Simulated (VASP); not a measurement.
# Cr (Im-3m) in VASP: single point with PBE

Aim: the single point of Cr with PBE.

Program: VASP 6.6.1. These are calculated values, not measurements. Logs are shortened: lines on timing, memory, paths and dates and some standing lists are left out, and cuts for length are marked.

**1. The cell of the first run**

The structure is cubic, space group Im-3m (No. 229). The conventional cell has a = 2.969 Å, b = 2.969 Å, c = 2.969 Å, α = 90.00°, β = 90.00°, γ = 90.00°. Within 3.4 Å of Cr (site symmetry m-3m) lie 14 Cr at 2.57 to 2.97 Å.

**2. Single point, PBE**

Contents of INCAR:

```
  PREC = Accurate
  ENCUT = 500
  EDIFF = 1E-6
  ISMEAR = -1
  SIGMA = 0.1
  LREAL = False
  LASPH = True
  NELM = 120
  ALGO = Normal
  ISIF = 2
  LWAVE = False
  LCHARG = True
  GGA = PE
  LELF = True
  LVHAR = True
  NBANDS = 19
  GGA_COMPAT = False
```

Contents of KPOINTS:

```
regular mesh
0
Gamma
  10 10 10
```

Contents of POSCAR:

```
Cr
1.0
    2.9688990000      0.0000000000      0.0000000000
    0.0000000000      2.9688990000      0.0000000000
    0.0000000000      0.0000000000      2.9688990000
Cr
2
Direct
    0.0000000000      0.0000000000      0.0000000000
    0.5000000000      0.5000000000      0.5000000000
```

Potentials or basis: VASP PAW PBE potentials, release 64 (Cr_pv).

Command:

```
> cat potpaw_PBE.64/Cr_pv/POTCAR > POTCAR
> mpirun -np 1 vasp_std > vasp.out
```

OUTCAR:

```text
PREC = Accurate
   ENCUT = 500
   EDIFF = 1E-6
   ISMEAR = -1
   LREAL = False
   LASPH = True
   NELM = 120
   ISIF = 2
   GGA = PE

 ion  position               nearest neighbor table
   1  0.000  0.000  0.000-   2 2.57   2 2.57   2 2.57   2 2.57   2 2.57   2 2.57   2 2.57   2 2.57

   2  0.500  0.500  0.500-   1 2.57   1 2.57   1 2.57   1 2.57   1 2.57   1 2.57   1 2.57   1 2.57

  LATTYP: Found a simple cubic cell.
 ALAT       =     2.9688990000

  Lattice vectors:

 A1 = (   2.9688990000,   0.0000000000,   0.0000000000)
 A2 = (   0.0000000000,   2.9688990000,   0.0000000000)
 A3 = (   0.0000000000,   0.0000000000,   2.9688990000)

Analysis of symmetry for initial positions (statically):
=====================================================================
 Subroutine PRICEL returns following result:

  LATTYP: Found a body centered cubic cell.
 ALAT       =     2.9688990000

  Lattice vectors:

 A1 = (   1.4844495000,   1.4844495000,  -1.4844495000)
 A2 = (  -1.4844495000,   1.4844495000,   1.4844495000)
 A3 = (   1.4844495000,  -1.4844495000,   1.4844495000)

   2 primitive cells build up your supercell.

 Routine SETGRP: Setting up the symmetry group for a
 simple cubic supercell.

 Subroutine GETGRP returns: Found 48 space group operations
 (whereof 48 operations were pure point group operations)
 out of a pool of 48 trial point group operations.

The static configuration has the point symmetry O_h .

Analysis of symmetry for dynamics (positions and initial velocities):
=====================================================================
 Subroutine PRICEL returns following result:

  LATTYP: Found a body centered cubic cell.
 ALAT       =     2.9688990000

  Lattice vectors:

 A1 = (   1.4844495000,   1.4844495000,  -1.4844495000)
 A2 = (  -1.4844495000,   1.4844495000,   1.4844495000)
 A3 = (   1.4844495000,  -1.4844495000,   1.4844495000)

   2 primitive cells build up your supercell.

 Routine SETGRP: Setting up the symmetry group for a
 simple cubic supercell.

 Subroutine GETGRP returns: Found 48 space group operations
 (whereof 48 operations were pure point group operations)
 out of a pool of 48 trial point group operations.

The dynamic configuration has the point symmetry O_h .

[... 87 lines left out ...]
   PREC   = accura    normal or accurate (medium, high low for compatibility)
   ISTART =      0    job   : 0-new  1-cont  2-samecut
   ICHARG =      2    charge: 1-file 2-atom 10-const
   ISPIN  =      1    spin polarized calculation?
   LNONCOLLINEAR =      F non collinear calculations
   LSORBIT =      F    spin-orbit coupling
   LASPH  =      T    aspherical Exc in radial PAW
   ENCUT  =  500.0 eV  36.75 Ry    6.06 a.u.   5.41  5.41  5.41*2*pi/ulx,y,z
   NELM   =    120;   NELMIN=  2; NELMDL= -5     # of ELM steps
   EDIFF  = 0.1E-05   stopping-criterion for ELM
   LREAL  =      F    real-space projection
   EDIFFG = 0.1E-04   stopping-criterion for IOM
   NSW    =      0    number of steps for IOM
   IBRION =     -1    ionic relax: 0-MD 1-quasi-New 2-CG
   NFREE  =      0    steps in history (QN), initial steepest desc. (CG)
   ISIF   =      2    stress and relaxation
   ISYM   =      2    0-nonsym 1-usesym 2-fastsym
   POTIM  = 0.5000    time-step for ionic-motion
   TEBEG  =    0.0;   TEEND  =   0.0 temperature during run
   PSTRESS=    0.0 pullay stress
   NELECT =      24.0000    total number of electrons
   NUPDOWN=      -1.0000    fix difference up-down
   EMIN   =  10.00;   EMAX   =-10.00  energy-range for DOS
   EFERMI =   0.00;   METHOD = LEGACY
   ISMEAR =    -1;   SIGMA  =   0.10  broadening in eV -4-tet -1-fermi 0-gaus
   EFERMI_NEDOS =   21; number of points for ismear=-14 and -15
   IALGO  =     38    algorithm
   IMIX   =      4    mixing-type and parameters
     AMIX     =   0.40;   BMIX     =  1.00
     AMIX_MAG =   1.60;   BMIX_MAG =  1.00
  volume/ion in A,a.u.               =      13.08        88.30
  Fermi-wavevector in a.u.,A,eV,Ry     =   1.590559  3.005721 34.421085  2.529878
  Thomas-Fermi vector in A             =   2.689235
   LORBIT       =      0    0 simple, 1 ext, 2 COOP (PROOUT), +10 PAW based schemes
   GGA     = PE    functional components
   LHFCALC =     F    Hartree Fock is set to
   AEXX    =    0.0000 exact exchange contribution
   IVDW    =     0    specifies the selected vdW correction
   LEPSILON=     F    determine dielectric tensor
   LRPA    =     F    only Hartree local field effects (RPA)
 non-spin polarized calculation
  energy-cutoff  :      500.00
  volume of cell :       26.17
 maximum number of plane-waves:       691
 NGX is ok and might be reduce to    24

 number of electron      24.0000016 magnetization

 Free energy of the ion-electron system (eV)
  ---------------------------------------------------
  ext. energy  EPLUGINS =         0.00000000
  ---------------------------------------------------
  free energy    TOTEN  =       -18.78689767 eV

  energy without entropy =      -18.73049707  energy(sigma->0) =      -18.75869737

 E-fermi :   9.2670     XC(G=0): -12.9656

 val. band max:        9.2346459524   @ k =   0.3000   0.0000   0.0000
 cond. band min:       9.2743411763   @ k =   0.5000   0.1000   0.1000
 fundamental gap:      0.0396952239
 Fermi energy:         9.2670267809

 k-point     1 :       0.0000    0.0000    0.0000
  band No.  band energies     occupation
      1     -34.0168      2.00000
      2     -34.0168      2.00000
      3     -34.0168      2.00000
      4     -33.5880      2.00000
      5     -33.5880      2.00000
      6     -33.5880      2.00000
[... 505 lines left out ...]
      6     -33.6269      2.00000
[... 11 lines left out ...]
     18      14.3733      0.00000
     19      16.3367      0.00000

 [... further k-points ...]

------------------------ aborting loop because EDIFF is reached ----------------------------------------

  FORCE on cell =-STRESS in cart. coord.  units (eV):
  Direction    XX          YY          ZZ          XY          YZ          ZX
  --------------------------------------------------------------------------------------
  -------------------------------------------------------------------------------------
  Total       -4.0603381     -4.0603381     -4.0603381      0.0000000      0.0000000     -0.0000000
  in kB     -248.5916353   -248.5916353   -248.5916353      0.0000000      0.0000000     -0.0000000
  external PRESSURE =    -248.5916353 kB  Pullay stress =       0.0000000 kB

 VOLUME and BASIS-vectors are now :
 -----------------------------------------------------------------------------
  energy-cutoff  :      500.00
  volume of cell :       26.17
      direct lattice vectors                 reciprocal lattice vectors
     2.968899000  0.000000000  0.000000000     0.336825200  0.000000000  0.000000000
     0.000000000  2.968899000  0.000000000     0.000000000  0.336825200  0.000000000
     0.000000000  0.000000000  2.968899000     0.000000000  0.000000000  0.336825200

 POSITION                                       TOTAL-FORCE (eV/Angst)
 -----------------------------------------------------------------------------------
      0.00000      0.00000      0.00000         0.000000      0.000000      0.000000
      1.48445      1.48445      1.48445        -0.000000     -0.000000     -0.000000
 -----------------------------------------------------------------------------------
    total drift:                                0.000000      0.000000     -0.000000

  FREE ENERGIE OF THE ION-ELECTRON SYSTEM (eV)
  ---------------------------------------------------
  free  energy   TOTEN  =       -18.7868976722 eV

  energy  without entropy=      -18.7304970673  energy(sigma->0) =      -18.75869737
```

It used 17 s of CPU time on 1 thread of Intel Xeon 8481C, on a shared host.

What came out:

| Property | Result |
| --- | --- |
| Free energy | -18.7869 eV |
| Pressure | -24.9 GPa |
| Band gap on the k mesh | zero (bands 12 and 13 overlap by 1.21 eV) |

Caveat: the cell stands under tension; the run has no spin polarisation.

The gap in the log of VASP goes by the Fermi energy; the results here count the filled bands.